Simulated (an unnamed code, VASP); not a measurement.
**MoS2 in VASP and in the unnamed code**

```
Mo S
1.0
     3.18402    0.00000    0.00000
    -1.59201    2.75744    0.00000
     0.00000    0.00000   28.38732
Mo S
3 6
Cartesian
  0.0000 1.8383 6.4770
  0.0000 1.8383 21.9103
  1.5920 0.9191 0.0000
  1.5920 0.9191 4.9250
  1.5920 0.9191 20.3590
  0.0000 1.8383 26.8355
  1.5920 0.9191 8.0283
  1.5920 0.9191 23.4623
  0.0000 1.8383 1.5518
```

Alike in both runs: task single point; functional PBE; k mesh 10 × 10 × 1; occupations gaussian, width 0.011 eV; no spin polarisation.

|  | VASP | unnamed code |
| --- | --- | --- |
| version | VASP 6.6.1 | unnamed code |
| potentials or method | VASP PAW PBE potentials, release 64 (Mo_sv, S) | unnamed-code PAW |
| plane-wave cutoff (eV) | 500 | 420 |
| valence electrons in the cell | 78 | 78 |

VASP gave:

| Quantity | Value |
| --- | --- |
| gap on the k mesh at the Fermi level (eV) | 1.32 |
| least direct gap on the mesh (eV) | 1.88 |
| rms of the force components (eV/Å) | 0.082 |

Question: Which values does the unnamed code return?

Answer: gap on the k mesh at the Fermi level (eV): 1.30; least direct gap on the mesh (eV): 1.88; rms of the force components (eV/Å): 0.088.

Atom by atom the forces differ by 0.006 eV/Å (rms over components).

Cost of the runs:

|  | VASP | unnamed code |
| --- | --- | --- |
| wall time | not given | 4.3 s |
| run on | 1 core | 4 threads |
| processor | Intel Xeon 8259CL | Arm Neoverse V1 |
| launch command | `mpirun -np 1 vasp_std > vasp.out` | `dft run input.yaml --threads 4 --pin off --max-ram 11264MiB --backend cpu --events-out ev --progress --plain --runs-dir out` |

Each run was timed once on a shared host, so it is rough. A time includes anything else that the run computed. The unnamed code was a development build. These times show the scale of the cost.
